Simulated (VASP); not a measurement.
# Ca2ScC (P4_2/mmc) in VASP: a series of runs, part 2 of 2

VASP 6.6.1.

### Step 4. Single point, PBE

This run uses another cell than the first one, of 31.27 Å³/atom.

Contents of INCAR:

```
SYSTEM = Ca2ScC
PREC = Accurate
ENCUT = 520
EDIFF = 1E-6
ISMEAR = 0
SIGMA = 0.1
LREAL = .False.
LASPH = .True.
NELM = 80
ALGO = Normal
ISIF = 2
LWAVE = .False.
LCHARG = .True.
GGA = PE
LELF = .True.
LVHAR = .True.
NBANDS = 45
```

Contents of KPOINTS:

```
regular mesh
0
Gamma
  2 2 4
  0 0 0
```

Contents of POSCAR:

```
Ca2ScC
1.0
    7.6360106528      0.0000000000      0.0000000000
    0.0000000000      7.6360106528      0.0000000000
    0.0000000000      0.0000000000      4.2905738891
Ca Sc C
4 2 2
Direct
    0.2096558071      0.5000000000      0.5000000000
    0.5000000000      0.2096558071      0.0000000000
    0.7903441929      0.5000000000      0.5000000000
    0.5000000000      0.7903441929      0.0000000000
    0.0000000000      0.0000000000      0.2500000000
    0.0000000000      0.0000000000      0.7500000000
    0.5000000000      0.5000000000      0.0000000000
    0.5000000000      0.5000000000      0.5000000000
```

Started as:

```bash
$ cat potpaw_PBE.64/Ca_sv/POTCAR potpaw_PBE.64/Sc_sv/POTCAR potpaw_PBE.64/C/POTCAR > POTCAR
$ mpirun -np 1 vasp_std > vasp.out
```

It took 88 s on 1 thread of Intel Xeon 6975P-C (Granite Rapids), shared host; peak memory 0.37 GiB.

The run converged. Its results:

| Property | Result |
| --- | --- |
| Free energy | -28.1453 eV |
| Pressure | 0.5 GPa |
| Largest force | 0.070 eV/Å |
| Band gap on the k mesh | zero (bands 35 and 36 overlap by 0.97 eV) |

Forces on the atoms (eV/Å):
```
Ca  -0.070  0.000  0.000
Ca   0.000 -0.070  0.000
Ca   0.070  0.000  0.000
Ca   0.000  0.070  0.000
Sc   0.000  0.000  0.000
Sc   0.000  0.000  0.000
C    0.000  0.000  0.000
C    0.000  0.000  0.000
```

Stress tensor (GPa, compression positive):
```
0.30 0.00 0.00
0.00 0.30 0.00
0.00 0.00 0.81
```

Levels at points of the mesh, in eV from the Fermi level:
```csv
k point,band 33,band 34,band 35,band 36,band 37,band 38
"(0.00, 0.00, 0.00)",-0.90,-0.58,-0.30,-0.30,0.33,0.40
"(0.50, 0.00, 0.00)",-0.96,-0.58,-0.16,-0.05,0.05,0.16
"(0.50, 0.50, 0.00)",-0.67,-0.67,-0.57,-0.56,0.18,0.18
"(0.00, 0.00, 0.50)",0.39,0.39,0.41,0.41,0.71,0.71
"(0.50, 0.00, 0.50)",-0.22,-0.16,0.39,0.44,1.01,1.18
"(0.50, 0.50, 0.50)",0.07,0.07,0.22,0.22,1.20,1.20
```

Caveat: the k points lie up to 0.41 Å⁻¹ apart, too coarse for converged energies and pressures of a metal.

### Step 5. Relaxation of cell and atoms, PBE

This run uses another cell than the first one, of 30.34 Å³/atom.

Contents of INCAR:

```
PREC     = Accurate       # precision mode
ENCUT    = 600            # plane-wave cutoff, eV
EDIFF    = 1E-6           # SCF threshold, eV
ISMEAR   = 0              # smearing method
SIGMA    = 0.1            # smearing width, eV
LREAL    = False          # projectors in reciprocal space
LASPH    = True           # aspherical terms in the spheres
NELM     = 80             # most SCF steps
ALGO     = Normal         # electronic algorithm
ISIF     = 3              # what is computed and relaxed
LWAVE    = False          # write WAVECAR
LCHARG   = False          # write CHGCAR
GGA      = PE             # functional
IBRION   = 2              # ionic algorithm
NSW      = 90             # ionic steps
EDIFFG   = -0.04          # ionic threshold
```

Contents of KPOINTS:

```
Automatic mesh
0
Gamma
  2 2 4
```

Contents of POSCAR:

```
Ca2ScC
1.0
    7.6666770735      0.0000000000      0.0000000000
    0.0000000000      7.6666770735      0.0000000000
    0.0000000000      0.0000000000      4.1299488070
Ca Sc C
4 2 2
Direct
    0.2045817989      0.5000000000      0.5000000000
    0.5000000000      0.2045817989      0.0000000000
    0.7954182011      0.5000000000      0.5000000000
    0.5000000000      0.7954182011      0.0000000000
    0.0000000000      0.0000000000      0.2500000000
    0.0000000000      0.0000000000      0.7500000000
    0.5000000000      0.5000000000      0.0000000000
    0.5000000000      0.5000000000      0.5000000000
```

Started as:

```bash
$ cat potpaw_PBE.64/Ca_sv/POTCAR potpaw_PBE.64/Sc_sv/POTCAR potpaw_PBE.64/C/POTCAR > POTCAR
$ mpirun -np 1 vasp_std > vasp.out
```

Wall time 6.5 min (1 thread of Intel Xeon 6975P-C (Granite Rapids), shared host); peak memory 0.48 GiB.

It converged, with:

| Property | Result |
| --- | --- |
| Free energy | -28.1539 eV |
| Relaxed volume | 31.81 Å³/atom |
| Relaxed cell | a = 7.657 Å, b = 7.657 Å, c = 4.340 Å, α = 90.00°, β = 90.00°, γ = 90.00° |
| Space group after relaxing (to 0.1 Å) | P4_2/mmc (No. 131) |
| Energy gained by relaxing | 22.5 meV/atom |
| Ionic steps | 7 |
| Pressure after relaxing | 0.0 GPa |
| Largest force after relaxing | 0.032 eV/Å |
| Band gap on the k mesh | zero (bands 35 and 36 overlap by 0.91 eV) |

Forces on the atoms (eV/Å):
```
Ca   0.032  0.000  0.000
Ca   0.000  0.032  0.000
Ca  -0.032  0.000  0.000
Ca   0.000 -0.032  0.000
Sc   0.000  0.000  0.000
Sc   0.000  0.000  0.000
C    0.000  0.000  0.000
C    0.000  0.000  0.000
```

The path:
| step | energy change (eV) | largest force (eV/Å) | pressure (GPa) | volume (Å³) |
| --- | --- | --- | --- | --- |
| 1 | 0.0000 | 0.4412 | 0.90 | 242.75 |
| 2 | -0.1671 | 0.1241 | 0.37 | 248.61 |
| 3 | -0.1741 | 0.0271 | 0.31 | 250.28 |
| 4 | -0.1742 | 0.0351 | 0.31 | 250.13 |
| 5 | -0.1780 | 0.0776 | 0.07 | 252.53 |
| 6 | -0.1786 | 0.1004 | -0.06 | 253.87 |
| 7 | -0.1803 | 0.0322 | -0.01 | 254.45 |

Final structure:
```
CELL_PARAMETERS angstrom
7.65700 0.00000 0.00000
0.00000 7.65700 0.00000
0.00000 0.00000 4.33990
ATOMIC_POSITIONS crystal
Ca 0.20940 0.50000 0.50000
Ca 0.50000 0.20940 0.00000
Ca 0.79060 0.50000 0.50000
Ca 0.50000 0.79060 0.00000
Sc 0.00000 0.00000 0.25000
Sc 0.00000 0.00000 0.75000
C 0.50000 0.50000 0.00000
C 0.50000 0.50000 0.50000
```

Levels at points of the mesh, in eV from the Fermi level:
| k point | band 33 | band 34 | band 35 | band 36 | band 37 | band 38 |
| --- | --- | --- | --- | --- | --- | --- |
| (0.00, 0.00, 0.00) | -0.89 | -0.64 | -0.29 | -0.29 | 0.35 | 0.39 |
| (0.50, 0.00, 0.00) | -0.92 | -0.62 | -0.16 | -0.04 | 0.06 | 0.15 |
| (0.50, 0.50, 0.00) | -0.65 | -0.65 | -0.61 | -0.53 | 0.17 | 0.17 |
| (0.00, 0.00, 0.50) | 0.37 | 0.37 | 0.37 | 0.37 | 0.69 | 0.69 |
| (0.50, 0.00, 0.50) | -0.23 | -0.20 | 0.35 | 0.42 | 1.00 | 1.17 |
| (0.50, 0.50, 0.50) | 0.07 | 0.07 | 0.19 | 0.19 | 1.18 | 1.18 |

Caveat: the k points lie up to 0.41 Å⁻¹ apart in the final cell, too coarse for converged energies and pressures of a metal.

### Step 6. The runs side by side

| task | cell | k mesh | cutoff (eV) | gap on the mesh (eV) | pressure (GPa) | largest force (eV/Å) |
| --- | --- | --- | --- | --- | --- | --- |
| single point | a = 5.252, b = 5.252, c = 8.138 Å, 8 atoms, atomic positions A | 4 × 4 × 2 | 520 | none | 103.1 | 175.81 |
| single point | a = 7.667, b = 7.667, c = 4.130 Å, 8 atoms, atomic positions B | 4 × 4 × 2 | 520 | none | 0.5 | 0.02 |
| single point | a = 7.636, b = 7.636, c = 4.291 Å, 8 atoms, atomic positions C | 2 × 2 × 4 | 520 | none | 0.5 | 0.07 |
| relaxation of cell and atoms | relaxed from a = 7.667, b = 7.667, c = 4.130 Å, 8 atoms, atomic positions B | 2 × 2 × 4 | 600 | none | 0.0 | 0.03 |

Alike in all rows: level PBE; potentials or basis VASP PAW PBE potentials, release 64 (Ca_sv, Sc_sv, C); no spin polarisation; smearing gaussian 0.1 eV.

Caveats: all runs use coarse meshes; atoms lie so close that the PAW spheres overlap strongly, which falsifies energies and pressures (at least some runs); forces of over 1 eV/Å act on the atoms, so gaps and moduli don't describe the material at rest (at least some runs).

Total energies depend on the potentials used, so only differences within one code and one set of settings carry meaning.
